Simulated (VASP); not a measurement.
# KBr (Fm-3m) in VASP: notebook

The runs below take KBr through single point, with PBE.

Program: VASP 6.6.1. These are calculated values, not measurements. Logs are shortened: lines on timing, memory, paths and dates and some standing lists are left out, and cuts for length are marked.

## (1) The cell of the first run

The structure is cubic, space group Fm-3m (No. 225). The conventional cell has a = 6.650 Å, b = 6.650 Å, c = 6.650 Å, α = 90.00°, β = 90.00°, γ = 90.00°. K (site symmetry m-3m) has 6 Br at 3.33 Å within 4.4 Å. Within 4.4 Å of Br (site symmetry m-3m) lie 6 K at 3.33 Å.

## (2) Single point, PBE (36.76 Å³/atom)

Input file INCAR:

```
SYSTEM = KBr
PREC = Accurate ; ENCUT = 500
EDIFF = 1E-6 ; ISMEAR = -1
SIGMA = 0.01 ; LREAL = .FALSE.
LASPH = .TRUE. ; NELM = 120
ALGO = Normal ; ISIF = 2
LWAVE = .FALSE. ; LCHARG = .TRUE.
GGA = PE ; LELF = .TRUE.
LVHAR = .TRUE. ; NBANDS = 15
GGA_COMPAT = .FALSE.
```

Input file KPOINTS:

```
regular mesh
0
G
  6 6 6
  0 0 0
```

Input file POSCAR:

```
KBr
1.0
    0.0000000000      3.3251011301      3.3251011301
    3.3251011301      0.0000000000      3.3251011301
    3.3251011301      3.3251011301      0.0000000000
K Br
1 1
Direct
    0.0000000000      0.0000000000      0.0000000000
    0.5000000000      0.5000000000      0.5000000000
```

Potentials or basis: VASP PAW PBE potentials, release 64 (K_sv, Br).

Launch:

```console
> cat potpaw_PBE.64/K_sv/POTCAR potpaw_PBE.64/Br/POTCAR > POTCAR
> mpirun -np 1 vasp_std > vasp.out
```

OUTCAR:

```text
SYSTEM = KBr
   PREC = Accurate
   ENCUT = 500
   EDIFF = 1E-6
   ISMEAR = -1
   LREAL = .FALSE.
   LASPH = .TRUE.
   NELM = 120
   ISIF = 2
   GGA = PE

 ion  position               nearest neighbor table
   1  0.000  0.000  0.000-
   2  0.500  0.500  0.500-

  LATTYP: Found a face centered cubic cell.
 ALAT       =     6.6502022602

  Lattice vectors:

 A1 = (   0.0000000000,   3.3251011301,   3.3251011301)
 A2 = (   3.3251011301,   0.0000000000,   3.3251011301)
 A3 = (   3.3251011301,   3.3251011301,   0.0000000000)

Analysis of symmetry for initial positions (statically):
=====================================================================
 Subroutine PRICEL returns:
 Original cell was already a primitive cell.

 Routine SETGRP: Setting up the symmetry group for a
 face centered cubic supercell.

 Subroutine GETGRP returns: Found 48 space group operations
 (whereof 48 operations were pure point group operations)
 out of a pool of 48 trial point group operations.

The static configuration has the point symmetry O_h .

Analysis of symmetry for dynamics (positions and initial velocities):
=====================================================================
 Subroutine PRICEL returns:
 Original cell was already a primitive cell.

 Routine SETGRP: Setting up the symmetry group for a
 face centered cubic supercell.

 Subroutine GETGRP returns: Found 48 space group operations
 (whereof 48 operations were pure point group operations)
 out of a pool of 48 trial point group operations.

The dynamic configuration has the point symmetry O_h .

 Subroutine INISYM returns: Found 48 space group operations
 (whereof 48 operations are pure point group operations),
 and found     1 'primitive' translations

----------------------------------------------------------------------------------------

                                     Primitive cell

  volume of cell :      73.5266

  direct lattice vectors                    reciprocal lattice vectors
     0.000000000  3.325101130  3.325101130    -0.150371366  0.150371366  0.150371366
     3.325101130  0.000000000  3.325101130     0.150371366 -0.150371366  0.150371366
     3.325101130  3.325101130  0.000000000     0.150371366  0.150371366 -0.150371366

  length of vectors
     4.702403114  4.702403114  4.702403114     0.260450846  0.260450846  0.260450846

  position of ions in fractional coordinates (direct lattice)
     0.000000000  0.000000000  0.000000000
     0.500000000  0.500000000  0.500000000

  ion indices of the primitive-cell ions
   primitive index   ion index
                 1           1
                 2           2

----------------------------------------------------------------------------------------

 KPOINTS: regular mesh

Automatic generation of k-mesh.
 Grid dimensions read from file:
 generate k-points for:    6    6    6

 Generating k-lattice:

  Cartesian coordinates                     Fractional coordinates (reciprocal lattice)
    -0.025061894  0.025061894  0.025061894     0.166666667  0.000000000  0.000000000
     0.025061894 -0.025061894  0.025061894     0.000000000  0.166666667  0.000000000
     0.025061894  0.025061894 -0.025061894     0.000000000  0.000000000  0.166666667

  Length of vectors
     0.043408474  0.043408474  0.043408474

  Shift w.r.t. Gamma in fractional coordinates (k-lattice)
     0.000000000  0.000000000  0.000000000

 Subroutine IBZKPT returns following result:
 ===========================================

 Found     16 irreducible k-points:

 Following reciprocal coordinates:
            Coordinates               Weight
  0.000000  0.000000  0.000000      1.000000
  0.166667  0.000000  0.000000      8.000000
  0.333333  0.000000  0.000000      8.000000
  0.500000  0.000000  0.000000      4.000000
  0.166667  0.166667  0.000000      6.000000
  0.333333  0.166667  0.000000     24.000000
[... 8 lines left out ...]
 -0.333333  0.333333  0.166667     24.000000
 -0.333333  0.500000  0.166667     12.000000
   k-points           NKPTS =     16   k-points in BZ     NKDIM =     16   number of bands    NBANDS=     15
   number of dos      NEDOS =    301   number of ions     NIONS =      2
   total plane-waves  NPLWV =  46656
   dimension x,y,z NGX =    36 NGY =   36 NGZ =   36
   dimension x,y,z NGXF=    72 NGYF=   72 NGZF=   72
   ions per type =               1   1
   NGX,Y,Z   is equivalent  to a cutoff of  12.73, 12.73, 12.73 a.u.
   NGXF,Y,Z  is equivalent  to a cutoff of  25.45, 25.45, 25.45 a.u.
 SYSTEM =  KBr
   PREC   = accura    normal or accurate (medium, high low for compatibility)
   ISTART =      0    job   : 0-new  1-cont  2-samecut
   ICHARG =      2    charge: 1-file 2-atom 10-const
   ISPIN  =      1    spin polarized calculation?
   LNONCOLLINEAR =      F non collinear calculations
   LSORBIT =      F    spin-orbit coupling
   LASPH  =      T    aspherical Exc in radial PAW
   ENCUT  =  500.0 eV  36.75 Ry    6.06 a.u.   8.57  8.57  8.57*2*pi/ulx,y,z
   NELM   =    120;   NELMIN=  2; NELMDL= -5     # of ELM steps
   EDIFF  = 0.1E-05   stopping-criterion for ELM
   LREAL  =      F    real-space projection
   EDIFFG = 0.1E-04   stopping-criterion for IOM
   NSW    =      0    number of steps for IOM
   IBRION =     -1    ionic relax: 0-MD 1-quasi-New 2-CG
   NFREE  =      0    steps in history (QN), initial steepest desc. (CG)
   ISIF   =      2    stress and relaxation
   ISYM   =      2    0-nonsym 1-usesym 2-fastsym
   POTIM  = 0.5000    time-step for ionic-motion
   TEBEG  =    0.0;   TEEND  =   0.0 temperature during run
   PSTRESS=    0.0 pullay stress
   NELECT =      16.0000    total number of electrons
   NUPDOWN=      -1.0000    fix difference up-down
   EMIN   =  10.00;   EMAX   =-10.00  energy-range for DOS
   EFERMI =   0.00;   METHOD = LEGACY
   ISMEAR =    -1;   SIGMA  =   0.01  broadening in eV -4-tet -1-fermi 0-gaus
   EFERMI_NEDOS =   21; number of points for ismear=-14 and -15
   IALGO  =     38    algorithm
   IMIX   =      4    mixing-type and parameters
     AMIX     =   0.40;   BMIX     =  1.00
     AMIX_MAG =   1.60;   BMIX_MAG =  1.00
  volume/ion in A,a.u.               =      36.76       248.09
  Fermi-wavevector in a.u.,A,eV,Ry     =   0.984691  1.860796 13.192432  0.969616
  Thomas-Fermi vector in A             =   2.115943
   LORBIT       =      0    0 simple, 1 ext, 2 COOP (PROOUT), +10 PAW based schemes
   GGA     = PE    functional components
   LHFCALC =     F    Hartree Fock is set to
   AEXX    =    0.0000 exact exchange contribution
   IVDW    =     0    specifies the selected vdW correction
   LEPSILON=     F    determine dielectric tensor
   LRPA    =     F    only Hartree local field effects (RPA)
 non-spin polarized calculation
  energy-cutoff  :      500.00
  volume of cell :       73.53
 maximum number of plane-waves:      1893
 NGX is ok and might be reduce to    36

 number of electron      15.9999997 magnetization

 Free energy of the ion-electron system (eV)
  ---------------------------------------------------
  ext. energy  EPLUGINS =         0.00000000
  ---------------------------------------------------
  free energy    TOTEN  =        -6.22101873 eV

  energy without entropy =       -6.22101873  energy(sigma->0) =       -6.22101873

 E-fermi :  -1.5163     XC(G=0):  -7.2802

 val. band max:       -1.8292862733   @ k =   0.0000   0.0000   0.0000
 cond. band min:       2.5443337542   @ k =   0.0000   0.0000   0.0000
 fundamental gap:      4.3736200275
 Fermi energy:        -1.5162871179

 k-point     1 :       0.0000    0.0000    0.0000
  band No.  band energies     occupation
      1     -29.6597      2.00000
      2     -14.0944      2.00000
      3     -13.1350      2.00000
      4     -13.1350      2.00000
      5     -13.1350      2.00000
      6      -1.8293      2.00000
      7      -1.8293      2.00000
      8      -1.8293      2.00000
      9       2.5443      0.00000
     10       5.7691      0.00000
     11       5.7691      0.00000
     12       5.7691      0.00000
     13       6.5782      0.00000
     14       6.5782      0.00000
     15       9.7133      0.00000

 k-point     2 :       0.1667    0.0000    0.0000
  band No.  band energies     occupation
      1     -29.6585      2.00000
      2     -14.1443      2.00000
      3     -13.1363      2.00000
      4     -13.1363      2.00000
      5     -13.0688      2.00000
      6      -2.1805      2.00000
      7      -1.9127      2.00000
      8      -1.9127      2.00000
      9       3.1864      0.00000
     10       5.6248      0.00000
     11       6.0863      0.00000
     12       6.0863      0.00000
     13       6.9226      0.00000
     14       6.9226      0.00000
     15      10.5723      0.00000

 k-point     3 :       0.3333    0.0000    0.0000
  band No.  band energies     occupation
      1     -29.6560      2.00000
      2     -14.2295      2.00000
      3     -13.1390      2.00000
      4     -13.1390      2.00000
      5     -12.9505      2.00000
      6      -2.7322      2.00000
      7      -2.0698      2.00000
      8      -2.0698      2.00000
      9       4.3003      0.00000
     10       5.8361      0.00000
     11       6.9339      0.00000
     12       6.9339      0.00000
     13       7.7909      0.00000
     14       7.7909      0.00000
     15       9.5406      0.00000
[... 199 lines left out ...]
 k-point    15 :      -0.3333    0.3333    0.1667
  band No.  band energies     occupation
      1     -29.6536      2.00000
      2     -14.1447      2.00000
      3     -13.1794      2.00000
      4     -13.1674      2.00000
      5     -13.0118      2.00000
      6      -2.6263      2.00000
      7      -2.3388      2.00000
      8      -2.2083      2.00000
      9       5.3406      0.00000
     10       5.7230      0.00000
     11       6.6273      0.00000
     12       7.2489      0.00000
     13       8.4306      0.00000
     14       8.7240      0.00000
     15       9.0959      0.00000

 k-point    16 :      -0.3333    0.5000    0.1667
  band No.  band energies     occupation
      1     -29.6533      2.00000
      2     -14.0746      2.00000
      3     -13.2046      2.00000
      4     -13.1800      2.00000
      5     -13.0718      2.00000
      6      -2.5153      2.00000
      7      -2.2859      2.00000
      8      -2.2635      2.00000
      9       4.7662      0.00000
     10       6.0000      0.00000
     11       6.4071      0.00000
     12       7.3230      0.00000
     13       8.1031      0.00000
     14       8.8867      0.00000
     15       9.3756      0.00000

------------------------ aborting loop because EDIFF is reached ----------------------------------------

  FORCE on cell =-STRESS in cart. coord.  units (eV):
  Direction    XX          YY          ZZ          XY          YZ          ZX
  --------------------------------------------------------------------------------------
  -------------------------------------------------------------------------------------
  Total        0.1772453      0.1772453      0.1772453      0.0000000     -0.0000000      0.0000000
  in kB        3.8622527      3.8622527      3.8622527      0.0000000     -0.0000000      0.0000000
  external PRESSURE =       3.8622527 kB  Pullay stress =       0.0000000 kB

 VOLUME and BASIS-vectors are now :
 -----------------------------------------------------------------------------
  energy-cutoff  :      500.00
  volume of cell :       73.53
      direct lattice vectors                 reciprocal lattice vectors
     0.000000000  3.325101130  3.325101130    -0.150371366  0.150371366  0.150371366
     3.325101130  0.000000000  3.325101130     0.150371366 -0.150371366  0.150371366
     3.325101130  3.325101130  0.000000000     0.150371366  0.150371366 -0.150371366

 POSITION                                       TOTAL-FORCE (eV/Angst)
 -----------------------------------------------------------------------------------
      0.00000      0.00000      0.00000        -0.000000      0.000000     -0.000000
      3.32510      3.32510      3.32510         0.000000     -0.000000      0.000000
 -----------------------------------------------------------------------------------
    total drift:                                0.000000      0.000000      0.000000

  FREE ENERGIE OF THE ION-ELECTRON SYSTEM (eV)
  ---------------------------------------------------
  free  energy   TOTEN  =        -6.2210187291 eV

  energy  without entropy=       -6.2210187291  energy(sigma->0) =       -6.22101873
```

It took 29 s on 1 thread of AMD EPYC 7R13 (Zen 3), shared host; peak memory 0.17 GiB.

Results:

- Free energy: -6.2210 eV
- Pressure: 0.4 GPa
- Band gap on the k mesh: 4.37 eV

## (3) Single point, PBE (37.83 Å³/atom)

This run uses another cell than the first one, of 37.83 Å³/atom.

Input file INCAR:

```
PREC = Accurate ; ENCUT = 500
EDIFF = 1E-6 ; ISMEAR = -1
SIGMA = 0.01 ; LREAL = False
LASPH = True ; NELM = 120
ALGO = Normal ; ISIF = 2
LWAVE = False ; LCHARG = False
GGA = PE ; NBANDS = 15
GGA_COMPAT = False
```

Input file KPOINTS:

```
regular mesh
0
Gamma
  6 6 6
```

Input file POSCAR:

```
KBr
1.0
    0.0000000000      3.3570752178      3.3570752178
    3.3570752178      0.0000000000      3.3570752178
    3.3570752178      3.3570752178      0.0000000000
K Br
1 1
Direct
    0.0000000000      0.0000000000      0.0000000000
    0.5000000000      0.5000000000      0.5000000000
```

Potentials or basis: VASP PAW PBE potentials, release 64 (K_sv, Br).

Launch:

```console
> cat potpaw_PBE.64/K_sv/POTCAR potpaw_PBE.64/Br/POTCAR > POTCAR
> mpirun -np 1 vasp_std > vasp.out
```

Run time: 24 s. Hardware: 1 thread of AMD EPYC 7R13 (Zen 3), shared host; peak memory 0.17 GiB.

Results (log left out):

| Item | Value |
| --- | --- |
| Free energy | -6.2235 eV |
| Pressure | 0.0 GPa |
| Band gap on the k mesh | 4.30 eV |

Levels at points of the mesh, in eV from the valence-band top:
| k point | band 6 | band 7 | band 8 | band 9 | band 10 | band 11 |
| --- | --- | --- | --- | --- | --- | --- |
| (0.00, 0.00, 0.00) | 0.00 | 0.00 | 0.00 | 4.30 | 7.59 | 7.59 |
| (0.50, 0.00, 0.00) | -1.08 | -0.29 | -0.29 | 6.48 | 8.04 | 9.62 |
| (0.50, 0.50, 0.00) | -0.76 | -0.27 | -0.27 | 5.92 | 7.01 | 9.23 |
